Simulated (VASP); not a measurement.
**CaF2: single point with PBEsol**

The system is CaF2.

```
F Ca
1.0
     4.01337    0.00000    0.00000
    -2.00669    3.47568    0.00000
     0.00000    0.00000    8.99825
F Ca
6 3
Direct
  0.00000 0.00000 0.00435
  0.33333 0.66667 0.16231
  0.66667 0.33333 0.33769
  0.00000 0.00000 0.49565
  0.33333 0.66667 0.67102
  0.66667 0.33333 0.82898
  0.66667 0.33333 0.08333
  0.33333 0.66667 0.41667
  0.00000 0.00000 0.75000
```

```
Program             : VASP 6.6.1
Task                : single point
Functional          : PBEsol
Potentials or basis : VASP PAW PBE potentials, release 64 (F, Ca_sv)
Cutoff              : 600 eV
k mesh              : 9 × 9 × 4
Occupations         : gaussian, width 0.02 eV
Spin                : no spin polarisation
```

The pressure is -3.4 GPa and the largest force is 0.020 eV/Å. The band gap on the k mesh is 6.96 eV.

Forces on the atoms (eV/Å):
```
F    0.000  0.000  0.020
F    0.000  0.000 -0.020
F    0.000  0.000  0.020
F    0.000  0.000 -0.020
F    0.000  0.000  0.020
F    0.000  0.000 -0.020
Ca   0.000  0.000  0.000
Ca   0.000  0.000  0.000
Ca   0.000  0.000  0.000
```

Stress tensor (GPa, compression positive):
```
-5.20  0.00  0.00
 0.00 -5.20  0.00
 0.00  0.00  0.33
```

Levels at points of the mesh, in eV from the valence-band top:
```tsv
k point	band 33	band 34	band 35	band 36	band 37	band 38	band 39	band 40
(0.00, 0.00, 0.00)	-0.61	-0.29	-0.20	-0.20	6.96	8.90	8.90	9.04
(0.00, 0.00, 0.50)	-0.33	-0.33	-0.33	-0.33	7.67	7.67	9.09	9.09
```

Wall time 7.8 min on 1 thread of Oxide Virtual Turin-like Processor (shared host), peak memory 0.35 GiB.

Caveat: the stress differs along the axes, from -5 to 0 GPa; the PAW data sets were made with another functional, which shifts forces and pressure a little. A k mesh can miss the band edges.
